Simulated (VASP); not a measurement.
# TeSe3 (P6_3/mmc) in VASP: single point with PBE

Aim: the single point of TeSe3 with PBE.

Program: VASP 6.6.1. These are calculated values, not measurements. Logs are shortened: lines on timing, memory, paths and dates and some standing lists are left out, and cuts for length are marked.

**1. The cell of the first run**

It takes space group P6_3/mmc (No. 194, hexagonal). Conventional cell: a = 5.952 Å, b = 5.952 Å, c = 6.044 Å, α = 90.00°, β = 90.00°, γ = 120.00°. Within 3.9 Å of Te (site symmetry -6m2) lie 12 Se at 2.98 to 3.48 Å. Se (site symmetry mm2) has 8 Se at 2.98 to 3.48 Å and 4 Te at 2.98 to 3.48 Å within 3.9 Å.

The cell was generated, and may not be a known phase.

**2. Single point, PBE**

Contents of INCAR:

```
PREC = Accurate
ENCUT = 500
EDIFF = 1E-6
ISMEAR = 0
SIGMA = 0.15
LREAL = False
LASPH = True
NELM = 120
ALGO = Normal
ISIF = 2
LWAVE = False
LCHARG = False
GGA = PE
NBANDS = 34
GGA_COMPAT = False
```

Contents of KPOINTS:

```
Automatic mesh
0
Gamma
  2 2 2
```

Contents of POSCAR:

```
TeSe3
1.0
    5.9522077486      0.0000000026      0.0000000000
   -2.9761038765      5.1547631176      0.0000000000
    0.0000000000      0.0000000000      6.0437148814
Te Se
2 6
Direct
    0.6666666667      0.3333333333      0.2500000000
    0.3333333333      0.6666666667      0.7500000000
    0.3333420328      0.1666710164      0.7500000000
    0.8333289836      0.1666710164      0.7500000000
    0.8333289836      0.6666579672      0.7500000000
    0.6666579672      0.8333289836      0.2500000000
    0.1666710164      0.8333289836      0.2500000000
    0.1666710164      0.3333420328      0.2500000000
```

Potentials or basis: VASP PAW PBE potentials, release 64 (Te, Se).

Run with:

```bash
$ cat potpaw_PBE.64/Te/POTCAR potpaw_PBE.64/Se/POTCAR > POTCAR
$ mpirun -np 1 vasp_std > vasp.out
```

OUTCAR:

```text
PREC = Accurate
   ENCUT = 500
   EDIFF = 1E-6
   ISMEAR = 0
   LREAL = False
   LASPH = True
   NELM = 120
   ISIF = 2
   GGA = PE

 ion  position               nearest neighbor table
   1  0.667  0.333  0.250-   6 2.98   8 2.98   7 2.98   7 2.98   6 2.98   8 2.98
   2  0.333  0.667  0.750-   3 2.98   5 2.98   4 2.98   4 2.98   3 2.98   5 2.98
   3  0.333  0.167  0.750-   2 2.98   2 2.98
   4  0.833  0.167  0.750-   2 2.98   2 2.98
   5  0.833  0.667  0.750-   2 2.98   2 2.98
   6  0.667  0.833  0.250-   1 2.98   1 2.98
   7  0.167  0.833  0.250-   1 2.98   1 2.98
   8  0.167  0.333  0.250-   1 2.98   1 2.98

  LATTYP: Found a hexagonal cell.
 ALAT       =     5.9522077486
 C/A-ratio  =     1.0153736457

  Lattice vectors:

 A1 = (   5.9522077486,   0.0000000026,   0.0000000000)
 A2 = (  -2.9761038765,   5.1547631176,   0.0000000000)
 A3 = (   0.0000000000,   0.0000000000,   6.0437148814)

Analysis of symmetry for initial positions (statically):
=====================================================================
 Subroutine PRICEL returns:
 Original cell was already a primitive cell.

 Routine SETGRP: Setting up the symmetry group for a
 hexagonal supercell.

 Subroutine GETGRP returns: Found 24 space group operations
 (whereof 12 operations were pure point group operations)
 out of a pool of 24 trial point group operations.

The static configuration has the point symmetry D_3d.
 The point group associated with its full space group is D_6h.

Analysis of symmetry for dynamics (positions and initial velocities):
=====================================================================
 Subroutine PRICEL returns:
 Original cell was already a primitive cell.

 Routine SETGRP: Setting up the symmetry group for a
 hexagonal supercell.

 Subroutine GETGRP returns: Found 24 space group operations
 (whereof 12 operations were pure point group operations)
 out of a pool of 24 trial point group operations.

The dynamic configuration has the point symmetry D_3d.
 The point group associated with its full space group is D_6h.

 Subroutine INISYM returns: Found 24 space group operations
 (whereof 12 operations are pure point group operations),
 and found     1 'primitive' translations

----------------------------------------------------------------------------------------

                                     Primitive cell

  volume of cell :     185.4346

  direct lattice vectors                    reciprocal lattice vectors
     5.952207749  0.000000003  0.000000000     0.168004889  0.096997668  0.000000000
    -2.976103876  5.154763118  0.000000000    -0.000000000  0.193995335  0.000000000
     0.000000000  0.000000000  6.043714881     0.000000000  0.000000000  0.165461148

  length of vectors
     5.952207749  5.952207749  6.043714881     0.193995335  0.193995335  0.165461148

  position of ions in fractional coordinates (direct lattice)
     0.666666667  0.333333333  0.250000000
     0.333333333  0.666666667  0.750000000
     0.333342033  0.166671016  0.750000000
     0.833328984  0.166671016  0.750000000
     0.833328984  0.666657967  0.750000000
     0.666657967  0.833328984  0.250000000
     0.166671016  0.833328984  0.250000000
     0.166671016  0.333342033  0.250000000

  ion indices of the primitive-cell ions
   primitive index   ion index
                 1           1
                 2           2
                 3           3
                 4           4
                 5           5
                 6           6
                 7           7
                 8           8

----------------------------------------------------------------------------------------

 KPOINTS: Automatic mesh

Automatic generation of k-mesh.
 Grid dimensions read from file:
 generate k-points for:    2    2    2

 Generating k-lattice:

  Cartesian coordinates                     Fractional coordinates (reciprocal lattice)
     0.084002444  0.048498834  0.000000000     0.500000000 -0.000000000  0.000000000
    -0.000000000  0.096997668  0.000000000     0.000000000  0.500000000  0.000000000
     0.000000000  0.000000000  0.082730574     0.000000000  0.000000000  0.500000000

  Length of vectors
     0.096997668  0.096997668  0.082730574

  Shift w.r.t. Gamma in fractional coordinates (k-lattice)
     0.000000000  0.000000000  0.000000000

 Subroutine IBZKPT returns following result:
 ===========================================

 Found      4 irreducible k-points:

 Following reciprocal coordinates:
            Coordinates               Weight
  0.000000  0.000000  0.000000      1.000000
  0.500000  0.000000  0.000000      3.000000
  0.000000  0.000000  0.500000      1.000000
  0.500000  0.000000  0.500000      3.000000
   k-points           NKPTS =      4   k-points in BZ     NKDIM =      4   number of bands    NBANDS=     34
   number of dos      NEDOS =    301   number of ions     NIONS =      8
   total plane-waves  NPLWV = 110592
   dimension x,y,z NGX =    48 NGY =   48 NGZ =   48
   dimension x,y,z NGXF=    96 NGYF=   96 NGZF=   96
   ions per type =               2   6
   NGX,Y,Z   is equivalent  to a cutoff of  13.41, 13.41, 13.20 a.u.
   NGXF,Y,Z  is equivalent  to a cutoff of  26.81, 26.81, 26.41 a.u.
 SYSTEM =  unknown system
   PREC   = accura    normal or accurate (medium, high low for compatibility)
   ISTART =      0    job   : 0-new  1-cont  2-samecut
   ICHARG =      2    charge: 1-file 2-atom 10-const
   ISPIN  =      1    spin polarized calculation?
   LNONCOLLINEAR =      F non collinear calculations
   LSORBIT =      F    spin-orbit coupling
   LASPH  =      T    aspherical Exc in radial PAW
   ENCUT  =  500.0 eV  36.75 Ry    6.06 a.u.  10.85 10.85 11.02*2*pi/ulx,y,z
   NELM   =    120;   NELMIN=  2; NELMDL= -5     # of ELM steps
   EDIFF  = 0.1E-05   stopping-criterion for ELM
   LREAL  =      F    real-space projection
   EDIFFG = 0.1E-04   stopping-criterion for IOM
   NSW    =      0    number of steps for IOM
   IBRION =     -1    ionic relax: 0-MD 1-quasi-New 2-CG
   NFREE  =      0    steps in history (QN), initial steepest desc. (CG)
   ISIF   =      2    stress and relaxation
   ISYM   =      2    0-nonsym 1-usesym 2-fastsym
   POTIM  = 0.5000    time-step for ionic-motion
   TEBEG  =    0.0;   TEEND  =   0.0 temperature during run
   PSTRESS=    0.0 pullay stress
   NELECT =      48.0000    total number of electrons
   NUPDOWN=      -1.0000    fix difference up-down
   EMIN   =  10.00;   EMAX   =-10.00  energy-range for DOS
   EFERMI =   0.00;   METHOD = LEGACY
   ISMEAR =     0;   SIGMA  =   0.15  broadening in eV -4-tet -1-fermi 0-gaus
   EFERMI_NEDOS =   21; number of points for ismear=-14 and -15
   IALGO  =     38    algorithm
   IMIX   =      4    mixing-type and parameters
     AMIX     =   0.40;   BMIX     =  1.00
     AMIX_MAG =   1.60;   BMIX_MAG =  1.00
  volume/ion in A,a.u.               =      23.18       156.42
  Fermi-wavevector in a.u.,A,eV,Ry     =   1.043338  1.971623 14.810676  1.088554
  Thomas-Fermi vector in A             =   2.178043
   LORBIT       =      0    0 simple, 1 ext, 2 COOP (PROOUT), +10 PAW based schemes
   GGA     = PE    functional components
   LHFCALC =     F    Hartree Fock is set to
   AEXX    =    0.0000 exact exchange contribution
   IVDW    =     0    specifies the selected vdW correction
   LEPSILON=     F    determine dielectric tensor
   LRPA    =     F    only Hartree local field effects (RPA)
 non-spin polarized calculation
 Gauss-broadening in eV      SIGMA  =   0.15
  energy-cutoff  :      500.00
  volume of cell :      185.43
 maximum number of plane-waves:      4720
 NGX is ok and might be reduce to    48
   NGX = 21   NGY = 21   NGZ = 23

 number of electron      47.9999992 magnetization

 Free energy of the ion-electron system (eV)
  ---------------------------------------------------
  ext. energy  EPLUGINS =         0.00000000
  ---------------------------------------------------
  free energy    TOTEN  =       -24.47322187 eV

  energy without entropy =      -24.40314982  energy(sigma->0) =      -24.43818584

 E-fermi :   5.4430     XC(G=0): -10.2160

 val. band max:        5.0763097177   @ k =   0.5000   0.0000   0.5000
 cond. band min:       5.5097011329   @ k =   0.0000   0.0000   0.5000
 fundamental gap:      0.4333914153
 Fermi energy:         5.4430181870

 k-point     1 :       0.0000    0.0000    0.0000
  band No.  band energies     occupation
      1      -9.6700      2.00000
      2      -8.2998      2.00000
      3      -6.5326      2.00000
      4      -6.5326      2.00000
      5      -6.0361      2.00000
      6      -6.0361      2.00000
[... 26 lines left out ...]
     33      11.6443      0.00000
     34      11.6443      0.00000

 k-point     2 :       0.5000    0.0000    0.0000
  band No.  band energies     occupation
      1      -8.5657      2.00000
      2      -8.4495      2.00000
      3      -7.3018      2.00000
      4      -7.2304      2.00000
      5      -6.7864      2.00000
      6      -6.0157      2.00000
[... 26 lines left out ...]
     33      11.6694      0.00000
     34      12.0938      0.00000

 k-point     3 :       0.0000    0.0000    0.5000
  band No.  band energies     occupation
      1      -9.0762      2.00000
      2      -9.0762      2.00000
      3      -6.2766      2.00000
      4      -6.2766      2.00000
      5      -6.2766      2.00000
      6      -6.2766      2.00000
[... 26 lines left out ...]
     33      11.1473      0.00000
     34      11.1473      0.00000

 k-point     4 :       0.5000    0.0000    0.5000
  band No.  band energies     occupation
      1      -8.1176      2.00000
      2      -8.1176      2.00000
      3      -7.7683      2.00000
      4      -7.7683      2.00000
      5      -6.4209      2.00000
      6      -6.4209      2.00000
[... 26 lines left out ...]
     33      12.5177      0.00000
     34      12.5177      0.00000

------------------------ aborting loop because EDIFF is reached ----------------------------------------

  FORCE on cell =-STRESS in cart. coord.  units (eV):
  Direction    XX          YY          ZZ          XY          YZ          ZX
  --------------------------------------------------------------------------------------
  -------------------------------------------------------------------------------------
  Total       -0.3401877     -0.3401877      0.2658480     -0.0000000     -0.0000000      0.0000000
  in kB       -2.9392626     -2.9392626      2.2969589     -0.0000000     -0.0000000      0.0000000
  external PRESSURE =      -1.1938555 kB  Pullay stress =       0.0000000 kB

 VOLUME and BASIS-vectors are now :
 -----------------------------------------------------------------------------
  energy-cutoff  :      500.00
  volume of cell :      185.43
      direct lattice vectors                 reciprocal lattice vectors
     5.952207749  0.000000003  0.000000000     0.168004889  0.096997668  0.000000000
    -2.976103876  5.154763118  0.000000000    -0.000000000  0.193995335  0.000000000
     0.000000000  0.000000000  6.043714881     0.000000000  0.000000000  0.165461148

 POSITION                                       TOTAL-FORCE (eV/Angst)
 -----------------------------------------------------------------------------------
      2.97610      1.71825      1.51093        -0.000000      0.000000      0.000000
     -0.00000      3.43651      4.53279        -0.000000      0.000000      0.000000
      1.48809      0.85915      4.53279        -0.055334     -0.031947      0.000000
      4.46412      0.85915      4.53279         0.055334     -0.031947      0.000000
      2.97610      3.43646      4.53279        -0.000000      0.063894      0.000000
      1.48801      4.29561      1.51093         0.055334      0.031947      0.000000
     -1.48801      4.29561      1.51093        -0.055334      0.031947      0.000000
     -0.00000      1.71830      1.51093         0.000000     -0.063894      0.000000
 -----------------------------------------------------------------------------------
    total drift:                                0.000000     -0.000000      0.000000

  FREE ENERGIE OF THE ION-ELECTRON SYSTEM (eV)
  ---------------------------------------------------
  free  energy   TOTEN  =       -24.4732218684 eV

  energy  without entropy=      -24.4031498164  energy(sigma->0) =      -24.43818584
```

Run time: 38 s. Hardware: 1 thread of Intel Xeon (Emerald Rapids), shared host; peak memory 0.31 GiB.

Results:

```
Free energy            : -24.4732 eV
Pressure               : -0.1 GPa
Largest force          : 0.064 eV/Å
Band gap on the k mesh : zero (bands 24 and 25 overlap by 1.47 eV)
```

Forces on the atoms (eV/Å):
```
Te   0.000  0.000  0.000
Te   0.000  0.000  0.000
Se  -0.055 -0.032  0.000
Se   0.055 -0.032  0.000
Se   0.000  0.064  0.000
Se   0.055  0.032  0.000
Se  -0.055  0.032  0.000
Se   0.000 -0.064  0.000
```

Stress tensor (GPa, compression positive):
```
-0.29  0.00  0.00
 0.00 -0.29  0.00
 0.00  0.00  0.23
```

Levels at points of the mesh, in eV from the Fermi level:
| k point | band 18 | band 19 | band 20 | band 21 | band 22 | band 23 | band 24 | band 25 | band 26 | band 27 |
| --- | --- | --- | --- | --- | --- | --- | --- | --- | --- | --- |
| (0.00, 0.00, 0.00) | -2.00 | -0.47 | -0.47 | 0.20 | 0.43 | 0.50 | 1.10 | 1.10 | 1.38 | 2.11 |
| (0.50, 0.00, 0.00) | -1.88 | -1.78 | -1.59 | -1.47 | -0.88 | -0.61 | -0.53 | 0.25 | 0.49 | 1.10 |
| (0.00, 0.00, 0.50) | -0.53 | -0.53 | -0.53 | 0.07 | 0.07 | 0.86 | 0.86 | 1.59 | 1.59 | 1.59 |
| (0.50, 0.00, 0.50) | -2.13 | -1.87 | -1.87 | -1.13 | -1.13 | -0.79 | -0.79 | -0.37 | -0.37 | 0.08 |

Caveat: the k points lie up to 0.61 Å⁻¹ apart, too coarse for converged energies and pressures of a metal; spin-orbit coupling is left out, which moves the levels of the heavy elements; this functional lacks dispersion, which binds layers or chains, so the pressure and a relaxed spacing across them are unreliable.

The gap in the log of VASP goes by the Fermi energy; the results here count the filled bands.